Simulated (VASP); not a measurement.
Here is a VASP 6.6.1 calculation.

Contents of INCAR:

```
SYSTEM = Hg2TeO
PREC = Accurate ; ENCUT = 600
EDIFF = 1E-6 ; ISMEAR = -1
SIGMA = 0.02 ; LREAL = .False.
LASPH = .True. ; NELM = 120
ALGO = Normal ; ISIF = 2
LWAVE = .False. ; LCHARG = .False.
GGA = PS ; NBANDS = 26
GGA_COMPAT = .False.
```

The input KPOINTS:

```
Automatic mesh
0
Gamma
  8 8 1
  0 0 0
```

POSCAR

```
Hg2TeO
1.0
    4.2390460653      0.0000000000      0.0000000000
    0.0000000000      4.2390460653      0.0000000000
    0.0000000000      0.0000000000      5.6102395464
O Hg Te
1 2 1
Direct
    0.0000000000      0.0000000000      0.0000000000
    0.0000000000      0.5000000000      0.8265721723
    0.5000000000      0.0000000000      0.1734278277
    0.5000000000      0.5000000000      0.5000000000
```

Potentials or basis: VASP PAW PBE potentials, release 64 (O, Hg, Te).

Launch:

```console
$ cat potpaw_PBE.64/O/POTCAR potpaw_PBE.64/Hg/POTCAR potpaw_PBE.64/Te/POTCAR > POTCAR
$ mpirun -np 1 vasp_std > vasp.out
```

Q: What does it give for the largest force?

A: 0.290 eV/Å.

Q: Estimate the pressure.

A: 0.1 GPa.

Q: What does it give for the band gap on the k mesh?

A: Zero (filled and empty bands touch).

Forces in eV/Å, atoms in the order of the input:
```
O    0.000  0.000  0.000
Hg   0.000  0.000 -0.290
Hg   0.000  0.000  0.290
Te   0.000  0.000  0.000
```

Caveat: the k points lie up to 1.12 Å⁻¹ apart, too coarse for converged energies, forces and pressures; semilocal functionals underestimate gaps, and a narrow one can read as zero; the PAW data sets were made with another functional, which shifts forces and pressure a little; spin-orbit coupling is left out, which moves the levels of the heavy elements.

Timing: the PBEsol single point behind this (4 atoms in its input) took 43 s on one MPI rank of Intel Xeon 8481C. The host was shared, so the time is rough.
